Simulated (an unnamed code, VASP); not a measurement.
## One calculation of NaInH4, two programs

File POSCAR:

```
NaInH4
1.0
    0.0000000000      3.0728688987      3.0728688987
    3.0728688987      0.0000000000      3.0728688987
    3.0728688987      3.0728688987      0.0000000000
Na In H
1 1 4
Direct
    0.2500000000      0.2500000000      0.2500000000
    0.0000000000      0.0000000000      0.0000000000
    0.6218957531      0.6218957531      0.6218957531
    0.6218957531      0.6218957531      0.1343127407
    0.6218957531      0.1343127407      0.6218957531
    0.1343127407      0.6218957531      0.6218957531
```

Contents of INCAR.step1:

```
ALGO     = Normal         # electronic algorithm
EDIFF    = 1E-5           # SCF threshold, eV
ENCUT    = 550            # plane-wave cutoff, eV
GGA      = PE             # functional
GGA_COMPAT= False        
ISMEAR   = -1             # smearing method
LASPH    = True           # aspherical terms in the spheres
LCHARG   = False          # write CHGCAR
LREAL    = False          # projectors in reciprocal space
LWAVE    = True           # write WAVECAR
NBANDS   = 21             # bands
NELM     = 120            # most SCF steps
PREC     = Accurate       # precision mode
SIGMA    = 0.03           # smearing width, eV
```

The input INCAR.step2:

```
ALGO     = Normal         # electronic algorithm
BPARAM   = 11.95        
CPARAM   = 0.0093       
EDIFF    = 1E-6           # SCF threshold, eV
ENCUT    = 550            # plane-wave cutoff, eV
GGA_COMPAT= False        
ISIF     = 2              # what is computed and relaxed
ISMEAR   = -1             # smearing method
ISTART   = 1            
IVDW_NL  = 2            
LASPH    = True           # aspherical terms in the spheres
LCHARG   = False          # write CHGCAR
LMIXTAU  = True         
LREAL    = False          # projectors in reciprocal space
LUSE_VDW = True         
LWAVE    = False          # write WAVECAR
METAGGA  = R2SCAN         # meta-GGA
NBANDS   = 21             # bands
NELM     = 120            # most SCF steps
PREC     = Accurate       # precision mode
SIGMA    = 0.03           # smearing width, eV
```

The input KPOINTS:

```
k-points
0
Gamma
  8 8 8
```

Input for the unnamed code:

```yaml
crystal:
  lattice:
    - [0.0, 3.0728688987, 3.0728688987]
    - [3.0728688987, 0.0, 3.0728688987]
    - [3.0728688987, 3.0728688987, 0.0]
  atoms:
    - { symbol: Na, position: [0.25, 0.25, 0.25] }
    - { symbol: In, position: [0.0, 0.0, 0.0] }
    - { symbol: H, position: [0.6218957531, 0.6218957531, 0.6218957531] }
    - { symbol: H, position: [0.6218957531, 0.6218957531, 0.1343127407] }
    - { symbol: H, position: [0.6218957531, 0.1343127407, 0.6218957531] }
    - { symbol: H, position: [0.1343127407, 0.6218957531, 0.6218957531] }
kpoints:
  mp_grid: { grid: [8, 8, 8] }
  band_path:
    path:
      - [0.0, 0.0, 0.0]
      - [-0.5, -0.5, 0.0]
      - [-0.375, -0.375, 0.25]
      - [-0.375, 0.0, 0.375]
      - [0.0, 0.0, 0.5]
      - [-0.5, -0.25, 0.25]
    npoints: 1
hamiltonian:
  xc: r2scan
  dispersion: rvv10
scf:
  occupations: { method: fermi_dirac, width: 0.03 }
  n_extra_bands: 5
output:
  forces: true
  stress: true
  eigenvalues: true
```

Alike in both runs: task single point; functional r2SCAN; dispersion rVV10; k mesh 8 × 8 × 8; occupations fermi-dirac, width 0.03 eV; no spin polarisation.

|  | VASP | unnamed code |
| --- | --- | --- |
| version | VASP 6.6.1 | unnamed code |
| potentials or method | VASP PAW PBE potentials, release 64 (Na_pv, In_d, H) | plane waves, PAW |
| plane-wave cutoff (eV) | 550 | 500 |
| valence electrons in the cell | 24 | 26 |

The unnamed code gave:

* pressure (GPa): 0.0
* rms of the force components (eV/Å): 0.020

Task: What did VASP give for the same quantities?

Result: Pressure (GPa): -0.1; rms of the force components (eV/Å): 0.019.

VASP's potentials were made for PBE, not for r2SCAN. Atom by atom the forces differ by 0.002 eV/Å (rms over components). VASP's potentials hold 24 valence electrons a cell and the unnamed code's 26, so a difference there can come from the potentials and not from the codes.

How long it took:

|  | unnamed code | VASP |
| --- | --- | --- |
| wall time | 5.3 s | not given |
| run on | 2 threads | 1 core |
| processor | AMD EPYC 7R13 (Zen 3) | Intel Xeon 8481C |
| launch command | `dft run input.yaml --threads 2 --pin off --max-ram 20275MiB --backend cpu --events-out ev --progress --plain --runs-dir out` | `mpirun -np 1 vasp_std > vasp.out` |

Each run was timed once on a host shared with other jobs, which can slow it. A time includes anything else that the run computed. The unnamed code was a development build. These times show the scale of the cost.
